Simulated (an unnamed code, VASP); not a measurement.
**Mg2SO: VASP beside the unnamed code**

Contents of INCAR:

```
SYSTEM = Mg2SO
PREC = Accurate ; ENCUT = 600
EDIFF = 1E-6 ; ISMEAR = 0
SIGMA = 0.1 ; LREAL = .False.
LASPH = .True. ; NELM = 80
ALGO = Normal ; ISIF = 3
LWAVE = .False. ; LCHARG = .False.
GGA = PE ; IBRION = 2
NSW = 100 ; EDIFFG = -0.01
```

KPOINTS

```
regular mesh
0
Gamma
  12 12 10
  0 0 0
```

The input POSCAR:

```
Mg2SO
1.0
    4.4893335565      0.0000000000      0.0000000000
   -2.2446667782      3.8878769060      0.0000000000
    0.0000000000      0.0000000000      4.3365082785
Mg S O
2 1 1
Direct
    0.3333333333      0.6666666667      0.0000000000
    0.6666666667      0.3333333333      0.0000000000
    0.0000000000      0.0000000000      0.5000000000
    0.0000000000      0.0000000000      0.0000000000
```

Input for the unnamed code:

```yaml
crystal:
  lattice:
    - [4.4893335565, 0.0, 0.0]
    - [-2.2446667782, 3.887876906, 0.0]
    - [0.0, 0.0, 4.3365082785]
  atoms:
    - { symbol: Mg, position: [0.3333333333, 0.6666666667, 0.0] }
    - { symbol: Mg, position: [0.6666666667, 0.3333333333, 0.0] }
    - { symbol: S, position: [0.0, 0.0, 0.5] }
    - { symbol: O, position: [0.0, 0.0, 0.0] }
basis:
  ecutwfc: 420
kpoints:
  mp_grid: { grid: [12, 12, 10] }
hamiltonian:
  xc: pbe
scf:
  occupations: { method: gaussian, width: 0.1 }
output:
  forces: true
  stress: true
  eigenvalues: true
relax:
  adjacent_minimum: "off"
  f_tol: 0.01
  max_steps: 80
  cell: { stress_tol: 0.05 }
```

Alike in both runs: task relaxation of cell and atoms; functional PBE; k mesh 12 × 12 × 10; occupations gaussian, width 0.1 eV; no spin polarisation.

|  | VASP | unnamed code |
| --- | --- | --- |
| version | VASP 6.6.1 | unnamed code |
| potentials or method | VASP PAW PBE potentials, release 64 (Mg, S, O) | scalar-relativistic, plane waves, PAW |
| plane-wave cutoff (eV) | 600 | 420 |
| valence electrons in the cell | 16 | 32 |

The unnamed code gave:

| Property | Result |
| --- | --- |
| gap on the k mesh at the Fermi level, each at its own relaxed structure (eV) | none |
| relaxed volume (Å³/atom) | 18.96 |
| relaxed length of the cell vector where the two differ most in proportion (Å) | 4.479 |

**Question.** Estimate VASP's values.

**Answer.** gap on the k mesh at the Fermi level, each at its own relaxed structure (eV): none; relaxed volume (Å³/atom): 18.91; relaxed length of the cell vector where the two differ most in proportion (Å): 4.475.

A gap of «none» marks a metal or a gap that the smearing closes. VASP's potentials hold 16 valence electrons a cell and the unnamed code's 32, so a difference there can come from the potentials and not from the codes.

Time and hardware:

- unnamed code: 38 s of wall time on 1 thread of an Arm Neoverse V1, started by `dft run input.yaml --threads 1 --pin off --max-ram 2048MiB --backend cpu --events-out ev --progress --plain --runs-dir out`.

Each run was timed once on a shared host, so it is rough. The unnamed code's time covers its whole relaxation, of 4 steps. The unnamed code was a development build.
